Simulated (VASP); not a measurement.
# In in VASP: a series of runs, part 2 of 2

VASP 6.6.1. Earlier steps stand in the parts before.

**4. Electric field gradients, PBE (equal xy, yz and zx shear strains of -1.5 %)**

Input file INCAR:

```
PREC     = Accurate       # precision mode
ENCUT    = 520            # plane-wave cutoff, eV
EDIFF    = 1E-8           # SCF threshold, eV
ISMEAR   = -1             # smearing method
SIGMA    = 0.05           # smearing width, eV
LREAL    = F              # projectors in reciprocal space
LASPH    = T              # aspherical terms in the spheres
NELM     = 80             # most SCF steps
ALGO     = Normal         # electronic algorithm
ISIF     = 2              # what is computed and relaxed
LWAVE    = F              # write WAVECAR
LCHARG   = F              # write CHGCAR
GGA      = PE             # functional
LEFG     = T            
NBANDS   = 12             # bands
```

Input file KPOINTS:

```
Automatic mesh
0
Gamma
  15 15 15
```

Input file POSCAR:

```
In
1.0
   -1.9357714232      1.9071639637      1.9071639637
    1.9071639637     -1.9357714232      1.9071639637
    1.9071639637      1.9071639637     -1.9357714232
In
1
Direct
    0.0000000000      0.0000000000      0.0000000000
```

Potentials or basis: VASP PAW PBE potentials, release 64 (In_d).

Command:

```
$ cat potpaw_PBE.64/In_d/POTCAR > POTCAR
$ mpirun -np 1 vasp_std > vasp.out
```

OUTCAR:

```text
PREC = Accurate
   ENCUT = 520
   EDIFF = 1E-8
   ISMEAR = -1
   LREAL = F
   LASPH = T
   NELM = 80
   ISIF = 2
   GGA = PE

 ion  position               nearest neighbor table
   1  0.000  0.000  0.000-

  LATTYP: Found a trigonal (rhomboedric) cell.
 ALAT       =     3.3199035787
 COS(alpha) =    -0.3399087527

  Lattice vectors:

 A1 = (  -1.9357714232,   1.9071639637,   1.9071639637)
 A2 = (   1.9071639637,  -1.9357714232,   1.9071639637)
 A3 = (   1.9071639637,   1.9071639637,  -1.9357714232)

Analysis of symmetry for initial positions (statically):
=====================================================================
 Subroutine PRICEL returns:
 Original cell was already a primitive cell.

 Routine SETGRP: Setting up the symmetry group for a
 trigonal (rhombohedral) supercell.

 Subroutine GETGRP returns: Found 12 space group operations
 (whereof 12 operations were pure point group operations)
 out of a pool of 12 trial point group operations.

The static configuration has the point symmetry D_3d.

Analysis of symmetry for dynamics (positions and initial velocities):
=====================================================================
 Subroutine PRICEL returns:
 Original cell was already a primitive cell.

 Routine SETGRP: Setting up the symmetry group for a
 trigonal (rhombohedral) supercell.

 Subroutine GETGRP returns: Found 12 space group operations
 (whereof 12 operations were pure point group operations)
 out of a pool of 12 trial point group operations.

The dynamic configuration has the point symmetry D_3d.

 Subroutine INISYM returns: Found 12 space group operations
[... 153 lines left out ...]
      2      -7.7346      2.00000
      3      -7.7346      2.00000
      4      -7.5072      2.00000
      5      -7.5072      2.00000
      6      -2.2695      2.00000
      7      17.1778      0.00000
      8      17.1778      0.00000
      9      17.6669      0.00000
     10      19.5007      0.00000
     11      19.8456      0.00000
     12      19.8456      0.00000
[... 331 lines left out ...]
 k-point    24 :       0.2000    0.1333    0.0000
  band No.  band energies     occupation
      1      -7.7760      2.00000
      2      -7.7195      2.00000
      3      -7.5555      2.00000
      4      -7.5326      2.00000
      5      -7.5072      2.00000
      6      -0.3225      2.00000
      7      10.0700      0.00000
      8      11.9461      0.00000
      9      14.3534      0.00000
     10      17.9649      0.00000
     11      18.9180      0.00000
     12      20.3574      0.00000

 [... further k-points ...]
[... 5 lines left out ...]
  --------------------------------------------------------------------------------------
  -------------------------------------------------------------------------------------
  Total        0.0009228      0.0009228      0.0009228      0.0153418      0.0153418      0.0153418
  in kB        0.0532946      0.0532946      0.0532946      0.8860053      0.8860053      0.8860053
  external PRESSURE =       0.0532946 kB  Pullay stress =       0.0000000 kB

 VOLUME and BASIS-vectors are now :
 -----------------------------------------------------------------------------
  energy-cutoff  :      520.00
  volume of cell :       27.74
      direct lattice vectors                 reciprocal lattice vectors
    -1.935771423  1.907163964  1.907163964     0.003962707  0.264180457  0.264180457
     1.907163964 -1.935771423  1.907163964     0.264180457  0.003962707  0.264180457
     1.907163964  1.907163964 -1.935771423     0.264180457  0.264180457  0.003962707

 POSITION                                       TOTAL-FORCE (eV/Angst)
 -----------------------------------------------------------------------------------
      0.00000      0.00000      0.00000         0.000000     -0.000000      0.000000
 -----------------------------------------------------------------------------------
    total drift:                               -0.000000     -0.000000     -0.000000

  FREE ENERGIE OF THE ION-ELECTRON SYSTEM (eV)
  ---------------------------------------------------
  free  energy   TOTEN  =        -2.5492517723 eV

  energy  without entropy=       -2.5447251154  energy(sigma->0) =       -2.54698844

 Electric field gradients (V/A^2)
---------------------------------------------------------------------
 ion       V_xx      V_yy      V_zz      V_xy      V_xz      V_yz
---------------------------------------------------------------------
   1       0.000    -0.000     0.000    -3.755    -3.755    -3.755
---------------------------------------------------------------------

 Electric field gradients after diagonalization (V/A^2)
 (convention: |V_zz| > |V_xx| > |V_yy|)
----------------------------------------------------------------------
 ion       V_xx      V_yy      V_zz     asymmetry (V_yy - V_xx)/ V_zz
----------------------------------------------------------------------
   1       3.755     3.755    -7.510       0.000
----------------------------------------------------------------------

           NMR quadrupolar parameters

 Cq : quadrupolar parameter    Cq=e*Q*V_zz/h
 eta: asymmetry parameters     (V_yy - V_xx)/ V_zz
 Q  : nuclear electric quadrupole moment in mb (millibarn)
----------------------------------------------------------------------
 ion       Cq(MHz)       eta       Q (mb)
----------------------------------------------------------------------
   1      -0.018       0.000       1.000
----------------------------------------------------------------------
```

stdout:

```text
POSCAR found type information on POSCAR In
 POSCAR found :  1 types and       1 ions
 scaLAPACK will be used
 LDA part: xc-table for (Slater+PW92), standard interpolation
 POSCAR, INCAR and KPOINTS ok, starting setup
 FFT: planning ... GRIDC
 FFT: planning ... GRID_SOFT
 FFT: planning ... GRID
 WAVECAR not read
 entering main loop
ion   1
```

Wall time 68 s (1 thread of Intel Xeon Platinum 8559C (Emerald Rapids), shared host); peak memory 0.24 GiB.

Results:

* Free energy: -2.5493 eV
* Pressure: 0.0 GPa

Levels at points of the mesh, in eV from the Fermi level:
```
           k point  band 3  band 4  band 5  band 6  band 7  band 8  band 9  band 10
(0.00, 0.00, 0.00)  -14.62  -14.39  -14.39   -9.15   10.30   10.30   10.79    12.62
```

Electric field gradients, principal values (V/Å²):
```tsv
atom	least	middle	greatest (by size)
1 In	3.755	3.755	-7.510
```

Caveat: the cell differs from its parent crystal (equal xy, yz and zx shear strains of -1.5 %); without QUAD_EFG the Cq values of the log hold for a quadrupole moment of 1 mb, not for the nuclei; spin-orbit coupling is left out, which moves the levels of the heavy elements.
